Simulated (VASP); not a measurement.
The system is Sc3Cr.

```
CELL_PARAMETERS angstrom
0.00000 3.49726 3.49726
3.49726 0.00000 3.49726
3.49726 3.49726 0.00000
ATOMIC_POSITIONS crystal
Sc 0.25000 0.25000 0.25000
Sc 0.75000 0.75000 0.75000
Sc 0.50000 0.50000 0.50000
Cr 0.00000 0.00000 0.00000
```

- Program: VASP 6.6.1
- Task: relaxation of cell and atoms
- Functional: PBE
- Potentials or basis: VASP PAW PBE potentials, release 64 (Sc_sv, Cr_pv)
- Cutoff: 600 eV
- k mesh: 10 × 10 × 10
- Occupations: gaussian, width 0.1 eV
- Spin: no spin polarisation

At the start: pressure -4.6 GPa; volume 21.39 Å³/atom.

**Question.** Where does the relaxation end?

**Answer.** Over 3 steps the energy falls by 22.6 meV/atom and the volume is 19.89 Å³/atom (-7.0 %); space group Fm-3m (No. 225, to 0.1 Å) before and after.

The path:
| step | energy change (eV) | largest force (eV/Å) | pressure (GPa) | volume (Å³) |
| --- | --- | --- | --- | --- |
| 1 | 0.0000 | 0.0000 | -4.57 | 85.55 |
| 2 | -0.0850 | 0.0000 | 1.31 | 78.21 |
| 3 | -0.0903 | 0.0000 | 0.02 | 79.56 |

Final structure:
```xyz
4
Lattice="0.0000 3.4137 3.4137 3.4137 0.0000 3.4137 3.4137 3.4137 0.0000" Properties=species:S:1:pos:R:3 pbc="T T T"
Sc    1.7069    1.7069    1.7069
Sc    5.1206    5.1206    5.1206
Sc    3.4137    3.4137    3.4137
Cr    0.0000    0.0000    0.0000
```

Caveat: the run has no spin polarisation.

Timing: the PBE cell relaxation behind this (4 atoms in its input) needed 26 min of wall time on one MPI rank of Intel Xeon 8259CL. Command: `mpirun -np 1 vasp_std > vasp.out`. The host was shared, so the time is rough.
